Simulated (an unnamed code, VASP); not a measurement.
Two plane-wave programs on Fe2Ge

```
Ge Fe
1.0
     4.13287    0.00000    0.00000
    -2.06643    3.57917    0.00000
     0.00000    0.00000    5.00875
Ge Fe
2 4
Direct
  0.33333 0.66667 0.75000
  0.66667 0.33333 0.25000
  0.33333 0.66667 0.25000
  0.66667 0.33333 0.75000
  0.00000 0.00000 0.50000
  0.00000 0.00000 0.00000
```

Alike in both runs: task relaxation of cell and atoms; functional PBEsol; k mesh 8 × 8 × 6; occupations fermi-dirac, width 0.05 eV; collinear spin.

|  | VASP | unnamed code |
| --- | --- | --- |
| version | VASP 6.6.1 | unnamed code |
| potentials or method | VASP PAW PBE potentials, release 64 (Ge_d, Fe) | unnamed-code PAW |
| plane-wave cutoff (eV) | 600 | 420 |
| valence electrons in the cell | 60 | 92 |

VASP gave:

- gap on the k mesh at the Fermi level, each at its own relaxed structure (eV): none
- net moment per atom (μB): 1.17
- size of the moment on the site where the two differ most (μB): 1.31
- relaxed volume (Å³/atom): 11.68
- relaxed length of the cell vector where the two differ most (Å): 4.060

Problem. What did the unnamed code give for the same quantities?

Solution. gap on the k mesh at the Fermi level, each at its own relaxed structure (eV): none; net moment per atom (μB): 1.16; size of the moment on the site where the two differ most (μB): 1.28; relaxed volume (Å³/atom): 11.66; relaxed length of the cell vector where the two differ most (Å): 4.056.

VASP's potentials were made for PBE, not for PBEsol. Site moments also hang on the region over which each program counts them. A gap of «none» marks a metal or a gap that the smearing closes. VASP's potentials hold 60 valence electrons a cell and the unnamed code's 92, so a difference there can come from the potentials and not from the codes.

Noted on the unnamed code's run: the plane-wave basis is chosen anew once the cell has moved, so the energies of steps on either side of that aren't comparable.

How long it took:

- unnamed code: 103 s of wall time on 2 threads of an Arm Neoverse V1, started by `dft run input.yaml --threads 2 --pin off --max-ram 5632MiB --backend cpu --events-out ev --progress --plain --runs-dir out`.

Each run was timed once on a host shared with other jobs, which can slow it. The unnamed code's time covers its whole relaxation, of 6 steps. The unnamed code was a development build.
